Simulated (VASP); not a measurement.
Write the native input for VASP 6.6.1 that does the following.

```yaml
Task: single point
Functional: PBE
Potentials_or_basis: VASP PAW PBE potentials, release 64 (H, Si, F)
Cutoff: 520 eV
k_mesh: 2 × 2 × 1
Occupations: gaussian, width 0.05 eV
Spin: no spin polarisation
Dipole_correction: no
Further_INCAR_settings: LREAL = Auto; ALGO = Normal; EDIFF = 1e-06; NBANDS = 74; NELMDL = -8
```

The structure of Si21H8F2 lies in POSCAR:

```
Si21H8F2
1.0
    7.6791800000      0.0000000000      0.0000000000
    0.0000000000      7.6791800000      0.0000000000
    0.0000000000      0.0000000000     18.2555000000
H Si F
8 21 2
Direct
    0.4093920184      0.0000000000      0.0547780121
    0.0906079816      0.0000000000      0.0547780121
    0.9093920184      0.0000000000      0.0547780121
    0.5906079816      0.0000000000      0.0547780121
    0.4093920184      0.5000000000      0.0547780121
    0.0906079816      0.5000000000      0.0547780121
    0.9093920184      0.5000000000      0.0547780121
    0.5906079816      0.5000000000      0.0547780121
    0.2500000000      0.0000000000      0.1021883816
    0.7500000000      0.0000000000      0.1021883816
    0.2500000000      0.5000000000      0.1021883816
    0.7500000000      0.5000000000      0.1021883816
    0.2501915569      0.2504375467      0.1728514694
    0.7637336278      0.2490534146      0.1736928597
    0.2431466641      0.7508719681      0.1797971570
    0.7495670111      0.7497743249      0.1789088768
    0.0097631518      0.2601641061      0.2537906384
    0.5059348785      0.2410420123      0.2388282435
   -0.0065241341      0.7525523559      0.2607150174
    0.4967208738      0.7520608971      0.2526778231
   -0.0362480109      0.0115917325      0.3332905152
    0.5058840918      0.0102878172      0.3238295308
   -0.0100212523      0.4979331127      0.3390197475
    0.4984308220      0.4825284731      0.3128374462
    0.2364951727      0.1126259575      0.3636123360
    0.7265119453      0.0778717259      0.4134464134
    0.2635030042      0.4140179030      0.3923571526
    0.7215539940      0.3951705781      0.3946659911
    0.4964188885      0.4851618272      0.4779991236
    0.4855213708      0.6942398798      0.4886589795
    0.4887521845      0.4049815215      0.5594811974
```

The input as run:

INCAR

```
  PREC = Accurate
  ENCUT = 520
  EDIFF = 1E-6
  ISMEAR = 0
  SIGMA = 0.05
  LREAL = Auto
  LASPH = True
  NELM = 120
  ALGO = Normal
  ISIF = 2
  LWAVE = False
  LCHARG = True
  GGA = PE
  LELF = True
  LVHAR = True
  NBANDS = 74
  GGA_COMPAT = False
  NELMDL = -8
```

KPOINTS

```
regular mesh
0
Gamma
  2 2 1
```

Potentials or basis: VASP PAW PBE potentials, release 64 (H, Si, F).

Launch:

```console
$ cat potpaw_PBE.64/H/POTCAR potpaw_PBE.64/Si/POTCAR potpaw_PBE.64/F/POTCAR > POTCAR
$ mpirun -np 1 vasp_std > vasp.out
```

It gave:

```yaml
Largest_force: 0.672 eV/Å
Band_gap_on_the_k_mesh: 0.46 eV (least direct gap 0.76 eV)
```

Caveat: there is no dipole correction, which matters where the two faces differ.

Run time: 15 min on 1 thread of Oxide Virtual Turin-like Processor, on a shared host, peak memory 0.97 GiB.
